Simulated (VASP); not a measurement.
# B (P6_3/mmc) in VASP: notebook, part 2 of 2

VASP 6.6.1.

**5. Relaxation of cell and atoms, PBE**

This run uses another cell than the first one, of 11.17 Å³/atom.

Contents of INCAR:

```
PREC = Accurate
ENCUT = 600
EDIFF = 1E-6
ISMEAR = 0
SIGMA = 0.1
LREAL = F
LASPH = T
NELM = 80
ALGO = Normal
ISIF = 3
LWAVE = F
LCHARG = F
GGA = PE
IBRION = 2
NSW = 100
EDIFFG = -0.01
```

Contents of KPOINTS:

```
Automatic mesh
0
Gamma
  24 24 2
```

Contents of POSCAR:

```
B
1.0
    1.7149047897      0.0000000000      0.0000000000
   -0.8574523948      1.4851511129      0.0000000000
    0.0000000000      0.0000000000     26.3100940818
B
6
Direct
    0.6666666667      0.3333333333      0.9165655428
    0.0000000000      0.0000000000      0.2500000000
    0.6666666667      0.3333333333      0.5834344572
    0.3333333333      0.6666666667      0.4165655428
    0.0000000000      0.0000000000      0.7500000000
    0.3333333333      0.6666666667      0.0834344572
```

Potentials or basis: VASP PAW PBE potentials, release 64 (B).

On the command line:

```bash
$ cat potpaw_PBE.64/B/POTCAR > POTCAR
$ mpirun -np 1 vasp_std > vasp.out
```

OUTCAR:

```text
PREC = Accurate
   ENCUT = 600
   EDIFF = 1E-6
   ISMEAR = 0
   LREAL = F
   LASPH = T
   NELM = 80
   ISIF = 3
   GGA = PE
   IBRION = 2
   NSW = 100
   EDIFFG = -0.01

 ion  position               nearest neighbor table
   1  0.667  0.333  0.917-
   2  0.000  0.000  0.250-
   3  0.667  0.333  0.583-
   4  0.333  0.667  0.417-
   5  0.000  0.000  0.750-
   6  0.333  0.667  0.083-

  LATTYP: Found a hexagonal cell.
 ALAT       =     1.7149047897
 C/A-ratio  =    15.3420144604

  Lattice vectors:

 A1 = (   1.7149047897,   0.0000000000,   0.0000000000)
 A2 = (  -0.8574523948,   1.4851511129,   0.0000000000)
 A3 = (   0.0000000000,   0.0000000000,  26.3100940818)

Analysis of symmetry for initial positions (statically):
=====================================================================
 Subroutine PRICEL returns:
 Original cell was already a primitive cell.

 Routine SETGRP: Setting up the symmetry group for a
 hexagonal supercell.

 Subroutine GETGRP returns: Found 24 space group operations
 (whereof 12 operations were pure point group operations)
 out of a pool of 24 trial point group operations.

The static configuration has the point symmetry D_3d.
 The point group associated with its full space group is D_6h.

Analysis of symmetry for dynamics (positions and initial velocities):
=====================================================================
 Subroutine PRICEL returns:
 Original cell was already a primitive cell.

 Routine SETGRP: Setting up the symmetry group for a
 hexagonal supercell.

 Subroutine GETGRP returns: Found 24 space group operations
 (whereof 12 operations were pure point group operations)
 out of a pool of 24 trial point group operations.

The dynamic configuration has the point symmetry D_3d.
 The point group associated with its full space group is D_6h.

 Subroutine INISYM returns: Found 24 space group operations
 (whereof 12 operations are pure point group operations),
 and found     1 'primitive' translations

----------------------------------------------------------------------------------------

                                     Primitive cell

  volume of cell :      67.0090

  direct lattice vectors                    reciprocal lattice vectors
     1.714904790  0.000000000  0.000000000     0.583122752  0.336666078  0.000000000
    -0.857452395  1.485151113  0.000000000     0.000000000  0.673332155  0.000000000
     0.000000000  0.000000000 26.310094082     0.000000000  0.000000000  0.038008226

  length of vectors
     1.714904790  1.714904790 26.310094082     0.673332155  0.673332155  0.038008226

  position of ions in fractional coordinates (direct lattice)
     0.666666667  0.333333333  0.916565543
     0.000000000  0.000000000  0.250000000
     0.666666667  0.333333333  0.583434457
     0.333333333  0.666666667  0.416565543
     0.000000000  0.000000000  0.750000000
     0.333333333  0.666666667  0.083434457

  ion indices of the primitive-cell ions
   primitive index   ion index
                 1           1
                 2           2
                 3           3
                 4           4
                 5           5
                 6           6

----------------------------------------------------------------------------------------
[... 56 lines left out ...]
   dimension x,y,z NGXF=    28 NGYF=   28 NGZF=  420
   ions per type =               6
   NGX,Y,Z   is equivalent  to a cutoff of  13.57, 13.57, 13.27 a.u.
   NGXF,Y,Z  is equivalent  to a cutoff of  27.14, 27.14, 26.54 a.u.
 SYSTEM =  unknown system
   PREC   = accura    normal or accurate (medium, high low for compatibility)
   ISTART =      0    job   : 0-new  1-cont  2-samecut
   ICHARG =      2    charge: 1-file 2-atom 10-const
   ISPIN  =      1    spin polarized calculation?
   LNONCOLLINEAR =      F non collinear calculations
   LSORBIT =      F    spin-orbit coupling
   LASPH  =      T    aspherical Exc in radial PAW
   ENCUT  =  600.0 eV  44.10 Ry    6.64 a.u.   3.43  3.43 52.55*2*pi/ulx,y,z
   NELM   =     80;   NELMIN=  2; NELMDL= -5     # of ELM steps
   EDIFF  = 0.1E-05   stopping-criterion for ELM
   LREAL  =      F    real-space projection
   EDIFFG = -.1E-01   stopping-criterion for IOM
   NSW    =    100    number of steps for IOM
   IBRION =      2    ionic relax: 0-MD 1-quasi-New 2-CG
   NFREE  =      1    steps in history (QN), initial steepest desc. (CG)
   ISIF   =      3    stress and relaxation
   ISYM   =      2    0-nonsym 1-usesym 2-fastsym
   POTIM  = 0.5000    time-step for ionic-motion
   TEBEG  =    0.0;   TEEND  =   0.0 temperature during run
   PSTRESS=    0.0 pullay stress
   NELECT =      18.0000    total number of electrons
   NUPDOWN=      -1.0000    fix difference up-down
   EMIN   =  10.00;   EMAX   =-10.00  energy-range for DOS
   EFERMI =   0.00;   METHOD = LEGACY
   ISMEAR =     0;   SIGMA  =   0.10  broadening in eV -4-tet -1-fermi 0-gaus
   EFERMI_NEDOS =   21; number of points for ismear=-14 and -15
   IALGO  =     38    algorithm
   IMIX   =      4    mixing-type and parameters
     AMIX     =   0.40;   BMIX     =  1.00
     AMIX_MAG =   1.60;   BMIX_MAG =  1.00
  volume/ion in A,a.u.               =      11.17        75.37
  Fermi-wavevector in a.u.,A,eV,Ry     =   1.056302  1.996121 15.181017  1.115773
  Thomas-Fermi vector in A             =   2.191532
   LORBIT       =      0    0 simple, 1 ext, 2 COOP (PROOUT), +10 PAW based schemes
   GGA     = PE    functional components
   LHFCALC =     F    Hartree Fock is set to
   AEXX    =    0.0000 exact exchange contribution
   IVDW    =     0    specifies the selected vdW correction
   LEPSILON=     F    determine dielectric tensor
   LRPA    =     F    only Hartree local field effects (RPA)
 conjugate gradient relaxation of ions
 non-spin polarized calculation
 Gauss-broadening in eV      SIGMA  =   0.10
  energy-cutoff  :      600.00
  volume of cell :       67.01
 maximum number of plane-waves:      2302
 NGX is ok and might be reduce to    14

--------------------------------------- Ionic step        1  -------------------------------------------

 number of electron      18.0000000 magnetization

 Free energy of the ion-electron system (eV)
  ---------------------------------------------------
  ext. energy  EPLUGINS =         0.00000000
  ---------------------------------------------------
  free energy    TOTEN  =       -35.99854866 eV

  energy without entropy =      -35.99504330  energy(sigma->0) =      -35.99679598

------------------------ aborting loop because EDIFF is reached ----------------------------------------

  FORCE on cell =-STRESS in cart. coord.  units (eV):
  Direction    XX          YY          ZZ          XY          YZ          ZX
  --------------------------------------------------------------------------------------
  -------------------------------------------------------------------------------------
  Total       -0.6998458     -0.6998458     -0.0151791     -0.0000000      0.0000000      0.0000000
  in kB      -16.7332328    -16.7332328     -0.3629295     -0.0000000      0.0000000      0.0000000
  external PRESSURE =     -11.2764651 kB  Pullay stress =       0.0000000 kB
[... 27 lines left out ...]
--------------------------------------- Ionic step        2  -------------------------------------------

 number of electron      18.0000000 magnetization

 E-fermi :   3.7611     XC(G=0):  -8.8534

 val. band max:        3.7014155947   @ k =   0.2917   0.0833   0.0000
 cond. band min:       3.8072710630   @ k =   0.2917   0.0833   0.5000
 fundamental gap:      0.1058554683
 Fermi energy:         3.7611312134

 k-point     1 :       0.0000    0.0000    0.0000
  band No.  band energies     occupation
      1     -13.2981      2.00000
      2     -13.2829      2.00000
      3     -13.2819      2.00000
      4     -13.2506      2.00000
      5     -13.2504      2.00000
      6     -13.2344      2.00000
      7      -4.2660      2.00000
      8      -4.1252      2.00000
      9      -4.1222      2.00000
     10      -3.8175      2.00000
     11      -3.8155      2.00000
     12      -3.6490      2.00000
     13       5.5999      0.00000
[... 407 lines left out ...]
--------------------------------------- Ionic step        3  -------------------------------------------

 number of electron      18.0000000 magnetization

 Free energy of the ion-electron system (eV)
  ---------------------------------------------------
  ext. energy  EPLUGINS =         0.00000000
  ---------------------------------------------------
  free energy    TOTEN  =       -36.00027945 eV

  energy without entropy =      -35.99698126  energy(sigma->0) =      -35.99863036

 E-fermi :   3.7175     XC(G=0):  -8.8400

 val. band max:        3.6679643524   @ k =   0.2917   0.0833   0.0000
 cond. band min:       3.7745602367   @ k =   0.2917   0.0833   0.5000
 fundamental gap:      0.1065958842
 Fermi energy:         3.7175315449

 k-point     1 :       0.0000    0.0000    0.0000
  band No.  band energies     occupation
      1     -13.2754      2.00000
      2     -13.2601      2.00000
      3     -13.2591      2.00000
      4     -13.2277      2.00000
      5     -13.2274      2.00000
      6     -13.2113      2.00000
      7      -4.2489      2.00000
      8      -4.1072      2.00000
      9      -4.1042      2.00000
     10      -3.7972      2.00000
     11      -3.7953      2.00000
     12      -3.6274      2.00000
     13       5.5852      0.00000
[... 401 lines left out ...]
  FREE ENERGIE OF THE ION-ELECTRON SYSTEM (eV)
  ---------------------------------------------------
  free  energy   TOTEN  =       -36.0002794502 eV

  energy  without entropy=      -35.9969812604  energy(sigma->0) =      -35.99863036

 reached required accuracy - stopping structural energy minimisation
```

OSZICAR:

```text
N       E                     dE             d eps       ncg     rms          rms(c)
DAV:   1     0.746968183721E+02    0.74697E+02   -0.91069E+03  3172   0.133E+03
DAV:   2    -0.346755151153E+02   -0.10937E+03   -0.10239E+03  4337   0.239E+02
[... 19 lines left out ...]
   2 F= -.35997300E+02 E0= -.35995633E+02  d E =0.124888E-02
       N       E                     dE             d eps       ncg     rms          rms(c)
DAV:   1    -0.360006922051E+02   -0.33927E-02   -0.31783E-02  3292   0.183E+00    0.112E-01
DAV:   2    -0.360004145169E+02    0.27769E-03   -0.33844E-04  3888   0.132E-01    0.646E-02
DAV:   3    -0.360002789219E+02    0.13559E-03   -0.34550E-04  3607   0.105E-01    0.857E-03
DAV:   4    -0.360002794502E+02   -0.52830E-06   -0.40052E-06  3848   0.146E-02
   3 F= -.36000279E+02 E0= -.35998630E+02  d E =-.173079E-02
```

Wall time 6.4 min (1 thread of Intel Xeon 8259CL, shared host); peak memory 0.22 GiB.

What came out:

```
Free energy                           : -36.0003 eV
Relaxed volume                        : 11.11 Å³/atom
Relaxed cell                          : a = 1.711 Å, b = 1.711 Å, c = 26.309 Å, α = 90.00°, β = 90.00°, γ = 120.00°
Space group after relaxing (to 0.1 Å) : P6_3/mmc (No. 194)
Energy gained by relaxing             : 0.3 meV/atom
Ionic steps                           : 3
Pressure after relaxing               : 0.0 GPa
Band gap on the k mesh                : zero (bands 9 and 10 overlap by 11.04 eV)
```

Step by step:
```csv
step,energy change (eV),largest force (eV/Å),pressure (GPa),volume (Å³)
1,0.0000,0.0001,-1.13,67.01
2,0.0012,0.0001,1.51,66.25
3,-0.0017,0.0001,0.00,66.68
```

Final structure:
```
B
1.0
     1.71071    0.00000    0.00000
    -0.85536    1.48152    0.00000
     0.00000    0.00000   26.30870
B
6
Cartesian
  0.8554 0.4938 24.1136
  0.0000 0.0000 6.5772
  0.8554 0.4938 15.3494
  0.0000 0.9877 10.9593
  0.0000 0.0000 19.7315
  0.0000 0.9877 2.1951
```

Levels at points of the mesh, in eV from the Fermi level:
| k point | band 8 | band 9 | band 10 | band 11 | band 12 | band 13 |
| --- | --- | --- | --- | --- | --- | --- |
| (0.00, 0.00, 0.00) | -7.82 | -7.82 | -7.51 | -7.51 | -7.34 | 1.87 |
| (0.50, 0.00, 0.00) | 1.28 | 1.28 | 1.31 | 1.31 | 1.32 | 5.63 |
| (0.00, 0.00, 0.50) | -7.93 | -7.67 | -7.67 | -7.39 | -7.39 | 2.04 |
| (0.50, 0.00, 0.50) | 1.28 | 1.30 | 1.30 | 1.31 | 1.31 | 5.64 |

Caveat: this functional lacks dispersion, which binds layers or chains, so the pressure and a relaxed spacing across them are unreliable.

**6. Overview**

| task | cell | k mesh | cutoff (eV) | gap on the mesh (eV) | pressure (GPa) |
| --- | --- | --- | --- | --- | --- |
| single point | a = 2.224, b = 2.224, c = 10.791 Å, angles 90.0, 90.0, 120.0°, 6 atoms, atomic positions A | 12 × 12 × 2 | 520 | none | -41.4 |
| single point | a = 1.715, b = 1.715, c = 26.310 Å, angles 90.0, 90.0, 120.0°, 6 atoms, atomic positions B | 12 × 12 × 2 | 520 | none | 0.0 |
| single point | a = 1.711, b = 1.711, c = 26.422 Å, angles 90.0, 90.0, 120.0°, 6 atoms, atomic positions C | 24 × 24 × 2 | 520 | none | 0.0 |
| relaxation of cell and atoms | relaxed from a = 1.715, b = 1.715, c = 26.310 Å, angles 90.0, 90.0, 120.0°, 6 atoms, atomic positions B | 24 × 24 × 2 | 600 | none | 0.0 |

Alike in all rows: level PBE; potentials or basis VASP PAW PBE potentials, release 64 (B); no spin polarisation; smearing gaussian 0.1 eV.

Caveats: this functional lacks dispersion, which binds layers or chains, so the pressure and a relaxed spacing across them are unreliable (at least some runs); the cell stands under tension (at least some runs).

Absolute energies hang on the potentials; compare differences alone.

The gap in the log of VASP goes by the Fermi energy; the results here count the filled bands.